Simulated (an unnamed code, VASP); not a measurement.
## One calculation of C3BrN, two programs

File INCAR:

```
PREC     = Accurate       # precision mode
ENCUT    = 600            # plane-wave cutoff, eV
EDIFF    = 1E-6           # SCF threshold, eV
ISMEAR   = 0              # smearing method
SIGMA    = 0.1            # smearing width, eV
LREAL    = F              # projectors in reciprocal space
LASPH    = T              # aspherical terms in the spheres
NELM     = 150            # most SCF steps
ALGO     = Normal         # electronic algorithm
ISIF     = 3              # what is computed and relaxed
LWAVE    = F              # write WAVECAR
LCHARG   = F              # write CHGCAR
ISPIN    = 2              # spin polarisation
MAGMOM   = 0.58 0.58 0.58 0 0.55 # initial moments
LORBIT   = 11             # projections on sites
GGA      = PE             # functional
IBRION   = 2              # ionic algorithm
NSW      = 90             # ionic steps
EDIFFG   = -0.04          # ionic threshold
```

KPOINTS

```
Automatic mesh
0
Gamma
  4 4 4
```

Contents of POSCAR:

```
C3BrN
1.0
    4.5218294950      0.0000000000      0.0000000000
    0.0000000000      4.5218294950      0.0000000000
    0.0000000000      0.0000000000      4.5218294950
C Br N
3 1 1
Direct
    0.0000000000      0.5000000000      0.5000000000
    0.5000000000      0.0000000000      0.5000000000
    0.5000000000      0.5000000000      0.0000000000
    0.0000000000      0.0000000000      0.0000000000
    0.5000000000      0.5000000000      0.5000000000
```

Input for the unnamed code:

```yaml
crystal:
  lattice:
    - [4.521829495, 0.0, 0.0]
    - [0.0, 4.521829495, 0.0]
    - [0.0, 0.0, 4.521829495]
  atoms:
    - { symbol: C, position: [0.0, 0.5, 0.5], spin: 0.58 }
    - { symbol: C, position: [0.5, 0.0, 0.5], spin: 0.58 }
    - { symbol: C, position: [0.5, 0.5, 0.0], spin: 0.58 }
    - { symbol: Br, position: [0.0, 0.0, 0.0] }
    - { symbol: "N", position: [0.5, 0.5, 0.5], spin: 0.55 }
basis:
  ecutwfc: 420
kpoints:
  mp_grid: { grid: [4, 4, 4] }
hamiltonian:
  xc: pbe
scf:
  occupations: { method: gaussian, width: 0.1 }
  lower_state_search: "off"
output:
  forces: true
  stress: true
  eigenvalues: true
  populations: true
magnetization:
  spin_polarized: true
relax:
  adjacent_minimum: "off"
  f_tol: 0.04
  max_steps: 70
  cell: { stress_tol: 0.4 }
```

Alike in both runs: task relaxation of cell and atoms; functional PBE; k mesh 4 × 4 × 4; occupations gaussian, width 0.1 eV; collinear spin.

```csv
,VASP,unnamed code
version,VASP 6.6.1,unnamed code
potentials or method,"VASP PAW PBE potentials, release 64 (C, Br, N), cutoff 600 eV","scalar-relativistic, plane waves, PAW"
valence electrons in the cell,24,24
```

VASP gave:

```
gap on the k mesh at the Fermi level, each at its own relaxed structure (eV) : none
net moment per atom (μB)                                                     : 0.28
size of the moment on the site where the two differ most (μB)                : 0.20
relaxed volume (Å³/atom)                                                     : 9.88
relaxed length of the cell vector where the two differ most in proportion (Å)              : 3.669
```

Question: Estimate the unnamed code's values.

Answer: gap on the k mesh at the Fermi level, each at its own relaxed structure (eV): none; net moment per atom (μB): 0.28; size of the moment on the site where the two differ most (μB): 0.22; relaxed volume (Å³/atom): 9.89; relaxed length of the cell vector where the two differ most in proportion (Å): 3.670.

Site moments also hang on the region over which each program counts them. A gap of «none» marks a metal or a gap that the smearing closes.

Noted on VASP's run: the volume moved by over 15 %.

Cost of the runs:

|  | unnamed code | VASP |
| --- | --- | --- |
| wall time | 14 s | not given |
| run on | 1 thread | 1 core |
| processor | Intel Xeon 6975P-C (Granite Rapids) | Intel Xeon Platinum 8559C (Emerald Rapids) |
| launch command | `dft run input.yaml --threads 1 --pin off --max-ram 2560MiB --backend cpu --events-out ev --progress --plain --runs-dir out` | `mpirun -np 1 vasp_std > vasp.out` |

Each time is that of a single run on a host shared with other jobs, which can slow it. The unnamed code's time covers its whole relaxation, of 8 steps. The unnamed code was a development build.
